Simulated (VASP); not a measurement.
# LaTlO2 (P4/mmm) in VASP: relaxation of cell and atoms with r2SCAN

Aim: the relaxation of cell and atoms of LaTlO2 with r2SCAN.

Everything below comes from runs of VASP 6.6.1. Logs are shortened: lines on timing, memory, paths and dates and some standing lists are left out, and cuts for length are marked.

## (1) The cell of the first run

It takes space group P4/mmm (No. 123, tetragonal). The conventional cell has a = 3.812 Å, b = 3.812 Å, c = 5.039 Å, α = 90.00°, β = 90.00°, γ = 90.00°. Within 3.3 Å of Tl (site symmetry 4/mmm) lie 6 O at 2.52 to 2.70 Å. Within 3.3 Å of O (site symmetry 4/mmm) lie 2 Tl at 2.52 Å and 4 La at 2.70 Å. O (site symmetry 4/mmm) has 2 La at 2.52 Å and 4 Tl at 2.70 Å within 3.3 Å. Within 3.3 Å of La (site symmetry 4/mmm) lie 6 O at 2.52 to 2.70 Å.

## (2) Relaxation of cell and atoms, r2SCAN

The input, POSCAR:

```
LaTlO2
1.0
    3.8118056049      0.0000000000      0.0000000000
    0.0000000000      3.8118056049      0.0000000000
    0.0000000000      0.0000000000      5.0390821775
Tl O La
1 2 1
Direct
    0.0000000000      0.0000000000      0.0000000000
    0.0000000000      0.0000000000      0.5000000000
    0.5000000000      0.5000000000      0.0000000000
    0.5000000000      0.5000000000      0.5000000000
```

The input, INCAR.step1:

```
PREC = Accurate ; ENCUT = 600
ISMEAR = -1 ; SIGMA = 0.02
LREAL = False ; LASPH = True
NELM = 100 ; GGA = PE
ALGO = Normal ; EDIFF = 1E-4
LWAVE = True ; LCHARG = False
```

The input, INCAR.step2:

```
PREC = Accurate ; ENCUT = 600
EDIFF = 1E-6 ; ISMEAR = -1
SIGMA = 0.02 ; LREAL = False
LASPH = True ; NELM = 100
ALGO = Normal ; ISIF = 3
LWAVE = False ; LCHARG = False
METAGGA = R2SCAN ; LMIXTAU = True
IBRION = 2 ; NSW = 80
EDIFFG = -0.005 ; ISTART = 1
```

The input, KPOINTS:

```
regular mesh
0
Gamma
  6 6 6
```

Potentials or basis: VASP PAW PBE potentials, release 64 (Tl_d, O, La).

Command:

```
$ cat potpaw_PBE.64/Tl_d/POTCAR potpaw_PBE.64/O/POTCAR potpaw_PBE.64/La/POTCAR > POTCAR
$ cp INCAR.step1 INCAR
$ mpirun -np 1 vasp_std > vasp.out
$ cp INCAR.step2 INCAR
$ mpirun -np 1 vasp_std > vasp.out
```

OUTCAR:

```text
PREC = Accurate
   ENCUT = 600
   EDIFF = 1E-6
   ISMEAR = -1
   LREAL = False
   LASPH = True
   NELM = 100
   ISIF = 3
   METAGGA = R2SCAN
   IBRION = 2
   NSW = 80
   EDIFFG = -0.005
   ISTART = 1

 ion  position               nearest neighbor table
   1  0.000  0.000  0.000-   2 2.52   2 2.52   3 2.70   3 2.70   3 2.70   3 2.70   4 3.69   4 3.69
                             4 3.69   4 3.69   4 3.69   4 3.69   4 3.69   4 3.69
   2  0.000  0.000  0.500-   1 2.52   1 2.52   4 2.70   4 2.70   4 2.70   4 2.70
   3  0.500  0.500  0.000-   4 2.52   4 2.52   1 2.70   1 2.70   1 2.70   1 2.70
   4  0.500  0.500  0.500-   3 2.52   3 2.52   2 2.70   2 2.70   2 2.70   2 2.70   1 3.69   1 3.69
                             1 3.69   1 3.69   1 3.69   1 3.69   1 3.69   1 3.69

  LATTYP: Found a simple tetragonal cell.
 ALAT       =     3.8118056049
 C/A-ratio  =     1.3219672512

  Lattice vectors:

 A1 = (   3.8118056049,   0.0000000000,   0.0000000000)
 A2 = (   0.0000000000,   3.8118056049,   0.0000000000)
 A3 = (   0.0000000000,   0.0000000000,   5.0390821775)

Analysis of symmetry for initial positions (statically):
=====================================================================
 Subroutine PRICEL returns:
 Original cell was already a primitive cell.

 Routine SETGRP: Setting up the symmetry group for a
 simple tetragonal supercell.

 Subroutine GETGRP returns: Found 16 space group operations
 (whereof 16 operations were pure point group operations)
 out of a pool of 16 trial point group operations.

The static configuration has the point symmetry D_4h.

Analysis of symmetry for dynamics (positions and initial velocities):
=====================================================================
 Subroutine PRICEL returns:
 Original cell was already a primitive cell.

 Routine SETGRP: Setting up the symmetry group for a
 simple tetragonal supercell.

 Subroutine GETGRP returns: Found 16 space group operations
 (whereof 16 operations were pure point group operations)
 out of a pool of 16 trial point group operations.

The dynamic configuration has the point symmetry D_4h.

 Subroutine INISYM returns: Found 16 space group operations
 (whereof 16 operations are pure point group operations),
 and found     1 'primitive' translations

----------------------------------------------------------------------------------------

                                     Primitive cell

  volume of cell :      73.2172

  direct lattice vectors                    reciprocal lattice vectors
     3.811805605  0.000000000  0.000000000     0.262342864  0.000000000  0.000000000
     0.000000000  3.811805605  0.000000000     0.000000000  0.262342864  0.000000000
     0.000000000  0.000000000  5.039082178     0.000000000  0.000000000  0.198448837

  length of vectors
     3.811805605  3.811805605  5.039082178     0.262342864  0.262342864  0.198448837

  position of ions in fractional coordinates (direct lattice)
     0.000000000  0.000000000  0.000000000
     0.000000000  0.000000000  0.500000000
     0.500000000  0.500000000  0.000000000
     0.500000000  0.500000000  0.500000000

  ion indices of the primitive-cell ions
   primitive index   ion index
                 1           1
                 2           2
                 3           3
                 4           4

----------------------------------------------------------------------------------------

 KPOINTS: regular mesh

Automatic generation of k-mesh.
 Grid dimensions read from file:
 generate k-points for:    6    6    6

 Generating k-lattice:

  Cartesian coordinates                     Fractional coordinates (reciprocal lattice)
     0.043723811  0.000000000  0.000000000     0.166666667  0.000000000  0.000000000
     0.000000000  0.043723811  0.000000000     0.000000000  0.166666667  0.000000000
     0.000000000  0.000000000  0.033074806     0.000000000  0.000000000  0.166666667

  Length of vectors
     0.043723811  0.043723811  0.033074806

  Shift w.r.t. Gamma in fractional coordinates (k-lattice)
     0.000000000  0.000000000  0.000000000

 Subroutine IBZKPT returns following result:
 ===========================================

 Found     40 irreducible k-points:

 Following reciprocal coordinates:
            Coordinates               Weight
  0.000000  0.000000  0.000000      1.000000
  0.166667  0.000000  0.000000      4.000000
  0.333333  0.000000  0.000000      4.000000
  0.500000  0.000000  0.000000      2.000000
  0.166667  0.166667  0.000000      4.000000
  0.333333  0.166667  0.000000      8.000000
[... 16 lines left out ...]
  0.333333  0.000000  0.333333      8.000000
  0.500000  0.000000  0.333333      4.000000
 [... further k-points ...]
   k-points           NKPTS =     40   k-points in BZ     NKDIM =     40   number of bands    NBANDS=     22
   number of dos      NEDOS =    301   number of ions     NIONS =      4
   total plane-waves  NPLWV =  36000
   dimension x,y,z NGX =    30 NGY =   30 NGZ =   40
   dimension x,y,z NGXF=    60 NGYF=   60 NGZF=   80
   ions per type =               1   2   1
   NGX,Y,Z   is equivalent  to a cutoff of  13.08, 13.08, 13.20 a.u.
   NGXF,Y,Z  is equivalent  to a cutoff of  26.17, 26.17, 26.39 a.u.
 SYSTEM =  unknown system
   PREC   = accura    normal or accurate (medium, high low for compatibility)
   ISTART =      1    job   : 0-new  1-cont  2-samecut
   ICHARG =      0    charge: 1-file 2-atom 10-const
   ISPIN  =      1    spin polarized calculation?
   LNONCOLLINEAR =      F non collinear calculations
   LSORBIT =      F    spin-orbit coupling
   LASPH  =      T    aspherical Exc in radial PAW
   ENCUT  =  600.0 eV  44.10 Ry    6.64 a.u.   7.61  7.61 10.06*2*pi/ulx,y,z
   NELM   =    100;   NELMIN=  2; NELMDL=  0     # of ELM steps
   EDIFF  = 0.1E-05   stopping-criterion for ELM
   LREAL  =      F    real-space projection
   EDIFFG = -.5E-02   stopping-criterion for IOM
   NSW    =     80    number of steps for IOM
   IBRION =      2    ionic relax: 0-MD 1-quasi-New 2-CG
   NFREE  =      1    steps in history (QN), initial steepest desc. (CG)
   ISIF   =      3    stress and relaxation
   ISYM   =      2    0-nonsym 1-usesym 2-fastsym
   POTIM  = 0.5000    time-step for ionic-motion
   TEBEG  =    0.0;   TEEND  =   0.0 temperature during run
   PSTRESS=    0.0 pullay stress
   NELECT =      36.0000    total number of electrons
   NUPDOWN=      -1.0000    fix difference up-down
   EMIN   =  10.00;   EMAX   =-10.00  energy-range for DOS
   EFERMI =   0.00;   METHOD = LEGACY
   ISMEAR =    -1;   SIGMA  =   0.02  broadening in eV -4-tet -1-fermi 0-gaus
   EFERMI_NEDOS =   21; number of points for ismear=-14 and -15
   IALGO  =     38    algorithm
   IMIX   =      4    mixing-type and parameters
     AMIX     =   0.40;   BMIX     =  1.00
     AMIX_MAG =   1.60;   BMIX_MAG =  1.00
  volume/ion in A,a.u.               =      18.30       123.52
  Fermi-wavevector in a.u.,A,eV,Ry     =   1.292125  2.441763 22.716127  1.669588
  Thomas-Fermi vector in A             =   2.423853
   LORBIT       =      0    0 simple, 1 ext, 2 COOP (PROOUT), +10 PAW based schemes
   METAGGA = R2SCAN    functional components
   LHFCALC =     F    Hartree Fock is set to
   AEXX    =    0.0000 exact exchange contribution
   IVDW    =     0    specifies the selected vdW correction
   LEPSILON=     F    determine dielectric tensor
   LRPA    =     F    only Hartree local field effects (RPA)
 conjugate gradient relaxation of ions
 non-spin polarized calculation
  energy-cutoff  :      600.00
  volume of cell :       73.22
 maximum number of plane-waves:      2464
   NGX = 15   NGY = 15   NGZ = 21

--------------------------------------- Ionic step        1  -------------------------------------------

 number of electron      36.0000013 magnetization

 Free energy of the ion-electron system (eV)
  ---------------------------------------------------
  ext. energy  EPLUGINS =         0.00000000
  ---------------------------------------------------
  free energy    TOTEN  =      -103.22520464 eV

  energy without entropy =     -103.22201150  energy(sigma->0) =     -103.22360807

------------------------ aborting loop because EDIFF is reached ----------------------------------------

  FORCE on cell =-STRESS in cart. coord.  units (eV):
  Direction    XX          YY          ZZ          XY          YZ          ZX
  --------------------------------------------------------------------------------------
  -------------------------------------------------------------------------------------
  Total       -0.7785571     -0.7785571     -0.6631200      0.0000000     -0.0000000      0.0000000
  in kB      -17.0368035    -17.0368035    -14.5107470      0.0000000     -0.0000000      0.0000000
  external PRESSURE =     -16.1947846 kB  Pullay stress =       0.0000000 kB

 VOLUME and BASIS-vectors are now :
 -----------------------------------------------------------------------------
  energy-cutoff  :      600.00
  volume of cell :       73.22
      direct lattice vectors                 reciprocal lattice vectors
     3.811805605  0.000000000  0.000000000     0.262342864  0.000000000  0.000000000
     0.000000000  3.811805605  0.000000000     0.000000000  0.262342864  0.000000000
     0.000000000  0.000000000  5.039082178     0.000000000  0.000000000  0.198448837
[... 115 lines left out ...]
 POSITION                                       TOTAL-FORCE (eV/Angst)
 -----------------------------------------------------------------------------------
      0.00000      0.00000     -0.00000         0.000000      0.000000      0.000000
      0.00000     -0.00000      2.51178         0.000000      0.000000      0.000000
      1.89005      1.89005     -0.00000         0.000000      0.000000      0.000000
      1.89005      1.89005      2.51178         0.000000     -0.000000      0.000000
 -----------------------------------------------------------------------------------
    total drift:                                0.000000      0.000000      0.000000

  FREE ENERGIE OF THE ION-ELECTRON SYSTEM (eV)
  ---------------------------------------------------
  free  energy   TOTEN  =      -103.2329701571 eV

  energy  without entropy=     -103.2290963442  energy(sigma->0) =     -103.23103325

--------------------------------------- Ionic step        5  -------------------------------------------

 number of electron      36.0000009 magnetization

 Free energy of the ion-electron system (eV)
  ---------------------------------------------------
  ext. energy  EPLUGINS =         0.00000000
  ---------------------------------------------------
  free energy    TOTEN  =      -103.23305131 eV

  energy without entropy =     -103.22916463  energy(sigma->0) =     -103.23110797

 E-fermi :   8.0277     XC(G=0): -11.1651

 val. band max:        7.8754173517   @ k =   0.5000   0.0000   0.1667
 cond. band min:       8.0316059284   @ k =   0.3333   0.1667   0.5000
 fundamental gap:      0.1561885766
 Fermi energy:         8.0276526243

 k-point     1 :       0.0000    0.0000    0.0000
  band No.  band energies     occupation
      1     -26.5267      2.00000
      2     -11.7511      2.00000
      3     -10.9703      2.00000
      4      -9.8278      2.00000
      5      -9.5552      2.00000
      6      -9.5552      2.00000
[... 14 lines left out ...]
     21      10.0281      0.00000
     22      10.2270      0.00000
[... 552 lines left out ...]
  band No.  band energies     occupation
      1     -26.4452      2.00000
      2     -12.6069      2.00000
      3     -11.6610      2.00000
      4      -9.4119      2.00000
      5      -8.8618      2.00000
      6      -8.5037      2.00000
[... 14 lines left out ...]
     21       9.8082      0.00000
     22       9.8448      0.00000

 [... further k-points ...]

------------------------ aborting loop because EDIFF is reached ----------------------------------------

  FORCE on cell =-STRESS in cart. coord.  units (eV):
  Direction    XX          YY          ZZ          XY          YZ          ZX
  --------------------------------------------------------------------------------------
  -------------------------------------------------------------------------------------
  Total        0.0032522      0.0032522      0.0087540      0.0000000     -0.0000000      0.0000000
  in kB        0.0726229      0.0726229      0.1954783      0.0000000     -0.0000000      0.0000000
  external PRESSURE =       0.1135747 kB  Pullay stress =       0.0000000 kB

 VOLUME and BASIS-vectors are now :
 -----------------------------------------------------------------------------
  energy-cutoff  :      600.00
  volume of cell :       71.75
      direct lattice vectors                 reciprocal lattice vectors
     3.777028916  0.000000000  0.000000000     0.264758365  0.000000000  0.000000000
     0.000000000  3.777028916 -0.000000000     0.000000000  0.264758365  0.000000000
     0.000000000 -0.000000000  5.029425710     0.000000000  0.000000000  0.198829858

 POSITION                                       TOTAL-FORCE (eV/Angst)
 -----------------------------------------------------------------------------------
      0.00000      0.00000     -0.00000         0.000000     -0.000000      0.000000
      0.00000     -0.00000      2.51471         0.000000     -0.000000      0.000000
      1.88851      1.88851     -0.00000         0.000000     -0.000000      0.000000
      1.88851      1.88851      2.51471         0.000000      0.000000      0.000000
 -----------------------------------------------------------------------------------
    total drift:                               -0.000000      0.000000     -0.000000

  FREE ENERGIE OF THE ION-ELECTRON SYSTEM (eV)
  ---------------------------------------------------
  free  energy   TOTEN  =      -103.2330513063 eV

  energy  without entropy=     -103.2291646297  energy(sigma->0) =     -103.23110797

 reached required accuracy - stopping structural energy minimisation
```

Run time: 27 min. Hardware: 1 thread of Oxide Virtual Turin-like, shared host; peak memory 0.25 GiB.

What came out:

```
Free energy                           : -103.2331 eV
Relaxed volume                        : 17.94 Å³/atom
Relaxed cell                          : a = 3.777 Å, b = 3.777 Å, c = 5.029 Å, α = 90.00°, β = 90.00°, γ = 90.00°
Space group after relaxing (to 0.1 Å) : P4/mmm (No. 123)
Energy gained by relaxing             : 2.0 meV/atom
Ionic steps                           : 5
Pressure after relaxing               : 0.0 GPa
Band gap on the k mesh                : zero (bands 18 and 19 overlap by 1.33 eV)
```

Step by step:
| step | energy change (eV) | largest force (eV/Å) | pressure (GPa) | volume (Å³) |
| --- | --- | --- | --- | --- |
| 1 | 0.0000 | 0.0000 | -1.62 | 73.22 |
| 2 | -0.0057 | 0.0000 | 0.80 | 71.27 |
| 3 | -0.0071 | 0.0000 | 0.02 | 71.85 |
| 4 | -0.0078 | 0.0000 | 0.01 | 71.78 |
| 5 | -0.0078 | 0.0000 | 0.01 | 71.75 |

Final structure:
```
Tl O La
1.0
     3.77703    0.00000    0.00000
     0.00000    3.77703    0.00000
     0.00000    0.00000    5.02943
Tl O La
1 2 1
Direct
  0.00000 0.00000 0.00000
  0.00000 0.00000 0.50000
  0.50000 0.50000 0.00000
  0.50000 0.50000 0.50000
```

Caveat: the PAW data sets were made with another functional, which shifts forces and pressure a little; spin-orbit coupling is left out, which moves the levels of the heavy elements.

The gap in the log of VASP goes by the Fermi energy; the results here count the filled bands.